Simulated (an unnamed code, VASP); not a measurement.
# One calculation of SnS, two programs

```
Sn S
1.0
    11.20000    0.00000    0.00000
     0.00000    3.98700    0.00000
     0.00000    0.00000    4.33400
Sn S
4 4
Direct
  0.88060 0.75000 0.88020
  0.61940 0.25000 0.38020
  0.38060 0.75000 0.61980
  0.11940 0.25000 0.11980
  0.14920 0.75000 0.52070
  0.35080 0.25000 0.02070
  0.64920 0.75000 0.97930
  0.85080 0.25000 0.47930
```

Alike in both runs: task single point; functional BLYP; k mesh 3 × 7 × 6; occupations fermi-dirac, width 0.05 eV; no spin polarisation.

```csv
,VASP,unnamed code
version,VASP 6.6.1,unnamed code
potentials or method,"VASP PAW PBE potentials, release 64 (Sn_d, S)",unnamed-code PAW
plane-wave cutoff (eV),500,420
valence electrons in the cell,80,80
```

|  | VASP | unnamed code | unnamed code less VASP |
| --- | --- | --- | --- |
| gap on the k mesh at the Fermi level (eV) | 1.10 | 1.12 | +0.022 |
| least direct gap on the mesh (eV) | 1.20 | 1.22 | +0.019 |
| pressure (GPa) | 6.7 | 6.7 | +0.02 |
| traceless stress, the component that is largest in VASP (GPa) | -0.27 | -0.29 | -0.028 |
| rms of the force components (eV/Å) | 0.114 | 0.108 | -0.0062 |

VASP's potentials were made for PBE, not for BLYP. Atom by atom the forces differ by 0.007 eV/Å (rms over components). With one functional, cell and mesh, what is left measures potentials, basis and numerics.

Noted on the unnamed code's run: odd divisions of the mesh miss points on the zone boundary, where band edges often lie, so the gap on the mesh can be too wide.

Run times:

|  | VASP | unnamed code |
| --- | --- | --- |
| wall time | not given | 10 s |
| run on | 1 core | 2 threads |
| processor | virtual AMD Turin | Arm Neoverse V1 |
| launch command | `mpirun -np 1 vasp_std > vasp.out` | `dft run input.yaml --threads 2 --pin off --max-ram 5120MiB --backend cpu --events-out ev --progress --plain --runs-dir out` |

Each time is that of a single run on a host shared with other jobs, which can slow it. A run may also have computed things that aren't shown. The unnamed code was a development build. These times show the scale of the cost.
